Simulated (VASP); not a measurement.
# CoO (Pm-3m) in VASP: a series of runs, part 2 of 2

VASP 6.6.1.

## 3. Single point, r2SCAN+U

This run uses another cell than the first one, of 8.38 Å³/atom.

Contents of POSCAR:

```
CoO
1.0
    2.5593111365      0.0000000000      0.0000000000
    0.0000000000      2.5593111365      0.0000000000
    0.0000000000      0.0000000000      2.5593111365
Co O
1 1
Direct
    0.0000000000      0.0000000000      0.0000000000
    0.5000000000      0.5000000000      0.5000000000
```

Contents of INCAR.step1:

```
PREC = Accurate
ENCUT = 660
ISMEAR = 0
SIGMA = 0.02
LREAL = F
LASPH = T
NELM = 200
LMAXMIX = 4
LDAU = T
LDAUTYPE = 2
LDAUL = 2 -1
LDAUU = 3.32 0
LDAUJ = 0 0
NBANDS = 18
GGA = PE
ALGO = Normal
EDIFF = 1E-5
LWAVE = T
LCHARG = F
GGA_COMPAT = F
```

Contents of INCAR.step2:

```
PREC = Accurate
ENCUT = 660
EDIFF = 1E-6
ISMEAR = 0
SIGMA = 0.02
LREAL = F
LASPH = T
NELM = 200
ALGO = Normal
ISIF = 2
LWAVE = F
LCHARG = T
LMAXMIX = 4
LDAU = T
LDAUTYPE = 2
LDAUL = 2 -1
LDAUU = 3.32 0
LDAUJ = 0 0
LDAUPRINT = 1
METAGGA = R2SCAN
LMIXTAU = T
LELF = T
LVHAR = T
NBANDS = 18
ISTART = 1
GGA_COMPAT = F
```

Contents of KPOINTS:

```
Automatic mesh
0
Gamma
  10 10 10
```

Potentials or basis: VASP PAW PBE potentials, release 64 (Co_sv, O).

Launch:

```bash
> cat potpaw_PBE.64/Co_sv/POTCAR potpaw_PBE.64/O/POTCAR > POTCAR
> cp INCAR.step1 INCAR
> mpirun -np 1 vasp_std > vasp.out
> cp INCAR.step2 INCAR
> mpirun -np 1 vasp_std > vasp.out
```

OUTCAR:

```text
PREC = Accurate
   ENCUT = 660
   EDIFF = 1E-6
   ISMEAR = 0
   LREAL = F
   LASPH = T
   NELM = 200
   ISIF = 2
   METAGGA = R2SCAN
   ISTART = 1

 ion  position               nearest neighbor table
   1  0.000  0.000  0.000-   2 2.22   2 2.22   2 2.22   2 2.22   2 2.22   2 2.22   2 2.22   2 2.22

   2  0.500  0.500  0.500-   1 2.22   1 2.22   1 2.22   1 2.22   1 2.22   1 2.22   1 2.22   1 2.22

  LATTYP: Found a simple cubic cell.
 ALAT       =     2.5593111365

[... 729 lines left out ...]
 [... further k-points ...]

------------------------ aborting loop because EDIFF is reached ----------------------------------------

  FORCE on cell =-STRESS in cart. coord.  units (eV):
  Direction    XX          YY          ZZ          XY          YZ          ZX
  --------------------------------------------------------------------------------------
  -------------------------------------------------------------------------------------
  Total       -1.0211143     -1.0211143     -1.0211143      0.0000000      0.0000000      0.0000000
  in kB      -97.5923290    -97.5923290    -97.5923290      0.0000000      0.0000000      0.0000000
  external PRESSURE =     -97.5923290 kB  Pullay stress =       0.0000000 kB

 VOLUME and BASIS-vectors are now :
 -----------------------------------------------------------------------------
  energy-cutoff  :      660.00
  volume of cell :       16.76
      direct lattice vectors                 reciprocal lattice vectors
     2.559311136  0.000000000  0.000000000     0.390730141  0.000000000  0.000000000
     0.000000000  2.559311136  0.000000000     0.000000000  0.390730141  0.000000000
     0.000000000  0.000000000  2.559311136     0.000000000  0.000000000  0.390730141

 POSITION                                       TOTAL-FORCE (eV/Angst)
 -----------------------------------------------------------------------------------
      0.00000      0.00000      0.00000         0.000000      0.000000      0.000000
      1.27966      1.27966      1.27966         0.000000      0.000000      0.000000
 -----------------------------------------------------------------------------------
    total drift:                                0.000000      0.000000     -0.000000

  FREE ENERGIE OF THE ION-ELECTRON SYSTEM (eV)
  ---------------------------------------------------
  free  energy   TOTEN  =       -15.7653011085 eV

  energy  without entropy=      -15.7642274057  energy(sigma->0) =      -15.76476426
```

OUTCAR.step1:

```text
PREC = Accurate
   ENCUT = 660
   ISMEAR = 0
   LREAL = F
   LASPH = T
[... 730 lines left out ...]
 -----------------------------------------------------------------------------------
      0.00000      0.00000      0.00000         0.000000      0.000000      0.000000
      1.27966      1.27966      1.27966         0.000000      0.000000      0.000000
 -----------------------------------------------------------------------------------
    total drift:                                0.000000      0.000000     -0.000000

  FREE ENERGIE OF THE ION-ELECTRON SYSTEM (eV)
  ---------------------------------------------------
  free  energy   TOTEN  =        -8.4997222745 eV

  energy  without entropy=       -8.4990293875  energy(sigma->0) =       -8.49937583
```

Wall time 2 min (1 thread of Intel Xeon Platinum 8259CL at 2.50GHz (Skylake/Cascade Lake), shared host); peak memory 0.15 GiB.

Results:

```yaml
Free_energy: -15.7653 eV
Pressure: -9.8 GPa
Band_gap_on_the_k_mesh: zero (an odd number of electrons rules out a gap without spin polarisation)
```

Eigenvalues of the final occupation matrices:
```tsv
site	spin	trace	eigenvalues
site 1 d	1	3.48	0.56 0.56 0.56 0.89 0.89
site 1 d	2	3.48	0.56 0.56 0.56 0.89 0.89
```

Caveat: the cell stands under tension; the PAW data sets were made with another functional, which shifts forces and pressure a little; an odd number of electrons without spin polarisation forces a metal; a magnetic or distorted state may lie lower; the run has no spin polarisation; U without spin polarisation on a metal has little footing. Spin polarisation is off, so any magnetic state and its effect on volume and gap are missing.

## 4. Relaxation of cell and atoms, r2SCAN+U

This run uses another cell than the first one, of 9.11 Å³/atom.

Contents of POSCAR:

```
CoO
1.0
    2.6314420519      0.0000000000      0.0000000000
    0.0000000000      2.6314420519      0.0000000000
    0.0000000000      0.0000000000      2.6314420519
Co O
1 1
Direct
    0.0000000000      0.0000000000      0.0000000000
    0.5000000000      0.5000000000      0.5000000000
```

Contents of INCAR.step1:

```
SYSTEM = CoO
  ALGO = Normal
  EDIFF = 1E-5
  EDIFFG = -0.005
  ENCUT = 660
  GGA = PE
  GGA_COMPAT = .False.
  IBRION = 2
  ISIF = 3
  ISMEAR = 0
  LASPH = .True.
  LCHARG = .False.
  LDAU = .True.
  LDAUJ = 0 0
  LDAUL = 2 -1
  LDAUTYPE = 2
  LDAUU = 3.32 0
  LMAXMIX = 4
  LREAL = .False.
  LWAVE = .True.
  NELM = 200
  NELMIN = 4
  NSW = 100
  PREC = Accurate
  SIGMA = 0.02
```

Contents of INCAR.step2:

```
SYSTEM = CoO
  ALGO = Normal
  EDIFF = 1E-7
  EDIFFG = -0.01
  ENCUT = 660
  GGA_COMPAT = .False.
  IBRION = 2
  ISIF = 3
  ISMEAR = 0
  ISTART = 1
  LASPH = .True.
  LCHARG = .False.
  LDAU = .True.
  LDAUJ = 0 0
  LDAUL = 2 -1
  LDAUPRINT = 1
  LDAUTYPE = 2
  LDAUU = 3.32 0
  LMAXMIX = 4
  LMIXTAU = .True.
  LREAL = .False.
  LWAVE = .False.
  METAGGA = R2SCAN
  NELM = 200
  NELMIN = 4
  NSW = 80
  PREC = Accurate
  SIGMA = 0.02
```

Contents of KPOINTS:

```
k-points
0
Gamma
  10 10 10
  0 0 0
```

Potentials or basis: VASP PAW PBE potentials, release 64 (Co_sv, O).

Launch:

```bash
> cat potpaw_PBE.64/Co_sv/POTCAR potpaw_PBE.64/O/POTCAR > POTCAR
> cp INCAR.step1 INCAR
> mpirun -np 1 vasp_std > vasp.out
> cp INCAR.step2 INCAR
> mpirun -np 1 vasp_std > vasp.out
```

OUTCAR:

```text
SYSTEM = CoO
   EDIFF = 1E-7
   EDIFFG = -0.01
   ENCUT = 660
   IBRION = 2
   ISIF = 3
   ISMEAR = 0
   ISTART = 1
   LASPH = .True.
   LREAL = .False.
   METAGGA = R2SCAN
   NELM = 200
   NELMIN = 4
   NSW = 80
   PREC = Accurate

 ion  position               nearest neighbor table
   1  0.000  0.000  0.000-
   2  0.500  0.500  0.500-

  LATTYP: Found a simple cubic cell.
 ALAT       =     2.6314420519

  Lattice vectors:

 A1 = (   2.6314420519,   0.0000000000,   0.0000000000)
 A2 = (   0.0000000000,   2.6314420519,   0.0000000000)
 A3 = (   0.0000000000,   0.0000000000,   2.6314420519)

Analysis of symmetry for initial positions (statically):
=====================================================================
 Subroutine PRICEL returns:
 Original cell was already a primitive cell.

 Routine SETGRP: Setting up the symmetry group for a
 simple cubic supercell.

 Subroutine GETGRP returns: Found 48 space group operations
 (whereof 48 operations were pure point group operations)
 out of a pool of 48 trial point group operations.

The static configuration has the point symmetry O_h .

Analysis of symmetry for dynamics (positions and initial velocities):
=====================================================================
 Subroutine PRICEL returns:
 Original cell was already a primitive cell.

 Routine SETGRP: Setting up the symmetry group for a
 simple cubic supercell.

 Subroutine GETGRP returns: Found 48 space group operations
 (whereof 48 operations were pure point group operations)
 out of a pool of 48 trial point group operations.

The dynamic configuration has the point symmetry O_h .

 Subroutine INISYM returns: Found 48 space group operations
 (whereof 48 operations are pure point group operations),
 and found     1 'primitive' translations

----------------------------------------------------------------------------------------

                                     Primitive cell

  volume of cell :      18.2214

  direct lattice vectors                    reciprocal lattice vectors
     2.631442052  0.000000000  0.000000000     0.380019769  0.000000000  0.000000000
     0.000000000  2.631442052  0.000000000     0.000000000  0.380019769  0.000000000
     0.000000000  0.000000000  2.631442052     0.000000000  0.000000000  0.380019769

  length of vectors
     2.631442052  2.631442052  2.631442052     0.380019769  0.380019769  0.380019769

  position of ions in fractional coordinates (direct lattice)
     0.000000000  0.000000000  0.000000000
     0.500000000  0.500000000  0.500000000

  ion indices of the primitive-cell ions
   primitive index   ion index
                 1           1
                 2           2

----------------------------------------------------------------------------------------

 KPOINTS: k-points

Automatic generation of k-mesh.
 Grid dimensions read from file:
 generate k-points for:   10   10   10

 Generating k-lattice:

[... 80 lines left out ...]
     AMIX     =   0.40;   BMIX     =  1.00
     AMIX_MAG =   1.60;   BMIX_MAG =  1.00
  volume/ion in A,a.u.               =       9.11        61.48
  Fermi-wavevector in a.u.,A,eV,Ry     =   1.769254  3.343406 42.589791  3.130261
  Thomas-Fermi vector in A             =   2.836280
   LORBIT       =      0    0 simple, 1 ext, 2 COOP (PROOUT), +10 PAW based schemes
 LDA+U is selected, type is set to LDAUTYPE =  2
   angular momentum for each species LDAUL =     2   -1
   U (eV)           for each species LDAUU =   3.3  0.0
   J (eV)           for each species LDAUJ =   0.0  0.0
   METAGGA = R2SCAN    functional components
   LHFCALC =     F    Hartree Fock is set to
   AEXX    =    0.0000 exact exchange contribution
   IVDW    =     0    specifies the selected vdW correction
   LEPSILON=     F    determine dielectric tensor
   LRPA    =     F    only Hartree local field effects (RPA)
 conjugate gradient relaxation of ions
 non-spin polarized calculation
 Gauss-broadening in eV      SIGMA  =   0.02
  energy-cutoff  :      660.00
  volume of cell :       18.22
 maximum number of plane-waves:       739
 NGX is ok and might be reduce to    24
   NGX = 11   NGY = 11   NGZ = 11

--------------------------------------- Ionic step        1  -------------------------------------------

 number of electron      22.9999955 magnetization

 Free energy of the ion-electron system (eV)
  ---------------------------------------------------
  ext. energy  EPLUGINS =         0.00000000
  ---------------------------------------------------
  free energy    TOTEN  =       -15.62285634 eV

  energy without entropy =      -15.62151585  energy(sigma->0) =      -15.62218610

 E-fermi :   9.0733     XC(G=0): -13.9003

 val. band max:        9.0726121050   @ k =   0.1000   0.1000   0.0000
 cond. band min:       9.0788581437   @ k =   0.1000   0.1000   0.1000
 fundamental gap:      0.0062460387
 Fermi energy:         9.0732946688

 k-point     1 :       0.0000    0.0000    0.0000
  band No.  band energies     occupation
      1     -88.7159      2.00000
      2     -50.6058      2.00000
      3     -50.6058      2.00000
      4     -50.6058      2.00000
      5     -12.3068      2.00000
      6       5.3954      2.00000
      7       5.3955      2.00000
      8       6.0448      2.00000
      9       6.0448      2.00000
     10       6.0448      2.00000
     11       9.0100      1.99999
     12       9.0100      1.99999
     13       9.0101      1.99999
     14      10.6358      0.00000
[... 588 lines left out ...]
  FREE ENERGIE OF THE ION-ELECTRON SYSTEM (eV)
  ---------------------------------------------------
  free  energy   TOTEN  =       -15.7956350523 eV

  energy  without entropy=      -15.7947296605  energy(sigma->0) =      -15.79518236

atom =   1  type =  1  l = 2

 onsite density matrix

spin component  1

  0.5669 -0.0000  0.0000 -0.0000  0.0000
 -0.0000  0.5669  0.0000 -0.0000 -0.0000
  0.0000  0.0000  0.8921  0.0000  0.0000
 -0.0000 -0.0000  0.0000  0.5669  0.0000
  0.0000 -0.0000  0.0000  0.0000  0.8921

spin component  2

  0.5669 -0.0000  0.0000 -0.0000  0.0000
 -0.0000  0.5669  0.0000 -0.0000 -0.0000
  0.0000  0.0000  0.8921  0.0000  0.0000
 -0.0000 -0.0000  0.0000  0.5669  0.0000
  0.0000 -0.0000  0.0000  0.0000  0.8921

 occupancies and eigenvectors

  o =  0.5669  v =  0.0000 -0.0229  0.0000 -0.9997  0.0000  0.0000  0.0000  0.0000  0.0000  0.0000      0.0000  0.0000  0.0000  0.0000  0.0000  0.0000  0.0000  0.0000  0.0000  0.0000
  o =  0.5669  v =  0.0000  0.0000  0.0000  0.0000  0.0000  0.0000 -0.0229  0.0000 -0.9997  0.0000      0.0000  0.0000  0.0000  0.0000  0.0000  0.0000  0.0000  0.0000  0.0000  0.0000
  o =  0.5669  v =  1.0000  0.0000  0.0000  0.0000  0.0000  0.0000  0.0000  0.0000  0.0000  0.0000      0.0000  0.0000  0.0000  0.0000  0.0000  0.0000  0.0000  0.0000  0.0000  0.0000
  o =  0.5669  v =  0.0000  0.0000  0.0000  0.0000  0.0000  1.0000  0.0000  0.0000  0.0000  0.0000      0.0000  0.0000  0.0000  0.0000  0.0000  0.0000  0.0000  0.0000  0.0000  0.0000
  o =  0.5669  v =  0.0000  0.9997  0.0000 -0.0229  0.0000  0.0000  0.0000  0.0000  0.0000  0.0000      0.0000  0.0000  0.0000  0.0000  0.0000  0.0000  0.0000  0.0000  0.0000  0.0000
  o =  0.5669  v =  0.0000  0.0000  0.0000  0.0000  0.0000  0.0000  0.9997  0.0000 -0.0229  0.0000      0.0000  0.0000  0.0000  0.0000  0.0000  0.0000  0.0000  0.0000  0.0000  0.0000
  o =  0.8921  v =  0.0000  0.0000 -0.9984 -0.0000  0.0569  0.0000  0.0000  0.0000  0.0000  0.0000      0.0000  0.0000  0.0000  0.0000  0.0000  0.0000  0.0000  0.0000  0.0000  0.0000
  o =  0.8921  v =  0.0000  0.0000  0.0000  0.0000  0.0000  0.0000  0.0000 -0.9984 -0.0000  0.0569      0.0000  0.0000  0.0000  0.0000  0.0000  0.0000  0.0000  0.0000  0.0000  0.0000
  o =  0.8921  v =  0.0000  0.0000 -0.0569 -0.0000 -0.9984  0.0000  0.0000  0.0000  0.0000  0.0000      0.0000  0.0000  0.0000  0.0000  0.0000  0.0000  0.0000  0.0000  0.0000  0.0000
  o =  0.8921  v =  0.0000  0.0000  0.0000  0.0000  0.0000  0.0000  0.0000 -0.0569 -0.0000 -0.9984      0.0000  0.0000  0.0000  0.0000  0.0000  0.0000  0.0000  0.0000  0.0000  0.0000

--------------------------------------- Ionic step        6  -------------------------------------------

 number of electron      23.0000013 magnetization

 Free energy of the ion-electron system (eV)
  ---------------------------------------------------
  ext. energy  EPLUGINS =         0.00000000
  ---------------------------------------------------
  free energy    TOTEN  =       -15.79565148 eV

  energy without entropy =      -15.79475090  energy(sigma->0) =      -15.79520119

 E-fermi :  11.0564     XC(G=0): -14.7484

 val. band max:       11.0534727740   @ k =   0.4000   0.0000   0.0000
 cond. band min:      11.0584016357   @ k =   0.1000   0.1000   0.0000
 fundamental gap:      0.0049288617
 Fermi energy:        11.0564328741

 k-point     1 :       0.0000    0.0000    0.0000
  band No.  band energies     occupation
      1     -86.8451      2.00000
      2     -48.7188      2.00000
      3     -48.7188      2.00000
      4     -48.7188      2.00000
      5     -11.5321      2.00000
      6       6.8675      2.00000
      7       6.8676      2.00000
      8       7.5248      2.00000
      9       7.5248      2.00000
     10       7.5248      2.00000
     11      10.9493      2.00000
     12      10.9493      2.00000
     13      10.9493      2.00000
     14      13.4965      0.00000
[... 444 lines left out ...]
  FREE ENERGIE OF THE ION-ELECTRON SYSTEM (eV)
  ---------------------------------------------------
  free  energy   TOTEN  =       -15.7956514827 eV

  energy  without entropy=      -15.7947509009  energy(sigma->0) =      -15.79520119

 reached required accuracy - stopping structural energy minimisation
```

Wall time 2.6 min (1 thread of Intel Xeon 6975P-C (Granite Rapids), shared host); peak memory 0.16 GiB.

What came out:

```yaml
Free_energy: -15.7957 eV
Relaxed_volume: 8.07 Å³/atom
Relaxed_cell: a = 2.527 Å, b = 2.527 Å, c = 2.527 Å, α = 90.00°, β = 90.00°, γ = 90.00°
Space_group_after_relaxing_to_0.1_Å: Pm-3m (No. 221)
Energy_gained_by_relaxing: 86.4 meV/atom
Ionic_steps: 6
Pressure_after_relaxing: 0.1 GPa
Band_gap_on_the_k_mesh: zero (an odd number of electrons rules out a gap without spin polarisation)
```

Step by step:
```
step  energy change (eV)  largest force (eV/Å)  pressure (GPa)  volume (Å³)
   1              0.0000                0.0000          -23.82        18.22
   2             -0.0793                0.0000           25.38        14.88
   3             -0.1728                0.0000           -0.23        16.16
   4             -0.1728                0.0000            0.40        16.12
   5             -0.1728                0.0000           -0.28        16.17
   6             -0.1728                0.0000            0.10        16.15
```

Final structure:
```
Co O
1.0
     2.52745    0.00000    0.00000
     0.00000    2.52745    0.00000
     0.00000    0.00000    2.52745
Co O
1 1
Cartesian
  0.0000 0.0000 0.0000
  1.2637 1.2637 1.2637
```

Eigenvalues of the final occupation matrices:
```
    site  spin  trace               eigenvalues
site 1 d     1   3.48  0.57 0.57 0.57 0.89 0.89
site 1 d     2   3.48  0.57 0.57 0.57 0.89 0.89
```

Caveat: the PAW data sets were made with another functional, which shifts forces and pressure a little; an odd number of electrons without spin polarisation forces a metal; a magnetic or distorted state may lie lower; the run has no spin polarisation; U without spin polarisation on a metal has little footing.

## 5. Summary

| task | cell | gap on the mesh (eV) | pressure (GPa) |
| --- | --- | --- | --- |
| single point | a = 2.666 Å, 2 atoms | none | -28.6 |
| single point | a = 2.559 Å, 2 atoms | none | -9.8 |
| relaxation of cell and atoms | relaxed from a = 2.631 Å, 2 atoms | none | 0.1 |

Alike in all rows: level r2SCAN+U; potentials or basis VASP PAW PBE potentials, release 64 (Co_sv, O); no spin polarisation; Co d U = 3.32 eV; k mesh 10 × 10 × 10; cutoff (eV) 660; smearing gaussian 0.02 eV.

Caveats: the PAW data sets were made with another functional, which shifts forces and pressure a little; an odd number of electrons without spin polarisation forces a metal; a magnetic or distorted state may lie lower; the run has no spin polarisation; U without spin polarisation on a metal has little footing; the cell stands under tension (at least some runs).

Total energies depend on the potentials used, so only differences within one code and one set of settings carry meaning.
